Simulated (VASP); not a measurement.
Set up this calculation in VASP 6.6.1, as the native input.

```
Task                   : single point
Functional             : PBEsol
Potentials or basis    : VASP PAW PBE potentials, release 64 (Cr_pv)
Cutoff                 : 520 eV
k mesh                 : 24 × 24 × 24
Occupations            : gaussian, width 0.15 eV
Spin                   : no spin polarisation
Dipole correction      : no
Further INCAR settings : ALGO = Fast; EDIFF = 1e-06; NBANDS = 12
```

The structure of Cr lies in POSCAR:

```
Cr
1.0
   -1.4059012500      1.4059012500      1.3698525000
    1.4059012500     -1.4059012500      1.3698525000
    1.4059012500      1.4059012500     -1.3698525000
Cr
1
Direct
    0.0000000000      0.0000000000      0.0000000000
```

This cell differs from its parent crystal: strain -0.025 along x and y, -0.050 along z.

One way to write it, as run:

INCAR

```
SYSTEM = Cr
  ALGO = Fast
  EDIFF = 1E-6
  ENCUT = 520
  GGA = PS
  ISIF = 2
  ISMEAR = 0
  LASPH = .True.
  LCHARG = .True.
  LELF = .True.
  LREAL = .False.
  LVHAR = .True.
  LWAVE = .False.
  NBANDS = 12
  NELM = 80
  PREC = Accurate
  SIGMA = 0.15
```

KPOINTS

```
k-points
0
Gamma
  24 24 24
  0 0 0
```

Potentials or basis: VASP PAW PBE potentials, release 64 (Cr_pv).

The run is started by

```console
$ cat potpaw_PBE.64/Cr_pv/POTCAR > POTCAR
$ mpirun -np 1 vasp_std > vasp.out
```

It gave:

- Pressure: 8.3 GPa
- Band gap on the k mesh: zero (band 6 reaches 14.45 eV, above the bottom of band 7 at 10.84 eV)

Caveat: the cell differs from its parent crystal (strain -0.025 along x and y, -0.050 along z); the PAW data sets were made with another functional, which shifts forces and pressure a little; the run has no spin polarisation.

Wall time 82 s on 1 thread of Intel(R) Xeon(R) Platinum 8488C (Sapphire Rapids), on a shared host, peak memory 0.24 GiB.
